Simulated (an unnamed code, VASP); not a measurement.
## Sn: VASP beside the unnamed code

```
CELL_PARAMETERS angstrom
0.04270 3.32716 3.32716
3.32716 0.04270 3.32716
3.32716 3.32716 0.04270
ATOMIC_POSITIONS crystal
Sn 0.00106 0.00106 0.00106
Sn 0.24894 0.24894 0.24894
```

Change from the starting cell: shear_111 strain +1.9%.

Alike in both runs: task single point; functional HSE06; k mesh 4 × 4 × 4; occupations fermi-dirac, width 0.02 eV; no spin polarisation.

|  | VASP | unnamed code |
| --- | --- | --- |
| version | VASP 6.6.1 | unnamed code |
| potentials or method | VASP PAW PBE potentials, release 64 (Sn_d) | plane waves, PAW |
| plane-wave cutoff (eV) | 520 | 420 |
| valence electrons in the cell | 28 | 28 |

VASP gave:

- pressure (GPa): -0.6
- traceless stress, the component that is largest in VASP (GPa): -0.35
- rms of the force components (eV/Å): 0.010

**Question.** Estimate the unnamed code's values.

**Answer.** Pressure (GPa): -0.6; traceless stress, the component that is largest in VASP (GPa): -0.35; rms of the force components (eV/Å): 0.011.

Atom by atom the forces differ by 0.000 eV/Å (rms over components). With one functional, cell and mesh, what is left measures potentials, basis and numerics. The unnamed code's warnings: filled band counts differ across k points, stress exchange threshold loose, stress scf threshold loose.

The k mesh is coarse, so the values compare programs but aren't converged.

Time and hardware:

|  | VASP | unnamed code |
| --- | --- | --- |
| wall time | not given | 24 s |
| run on | 1 core | 4 threads |
| processor | Intel Xeon 8259CL | not recorded |
| launch command | `mpirun -np 1 vasp_std > vasp.out` | `dft run input.yaml --threads 4 --pin off --max-ram 3686MiB --backend cpu --events-out ev --progress --plain --runs-dir out` |

Each run was timed once on a shared host, so it is rough. A run may also have computed things that aren't shown. The unnamed code was a development build. These times show the scale of the cost.
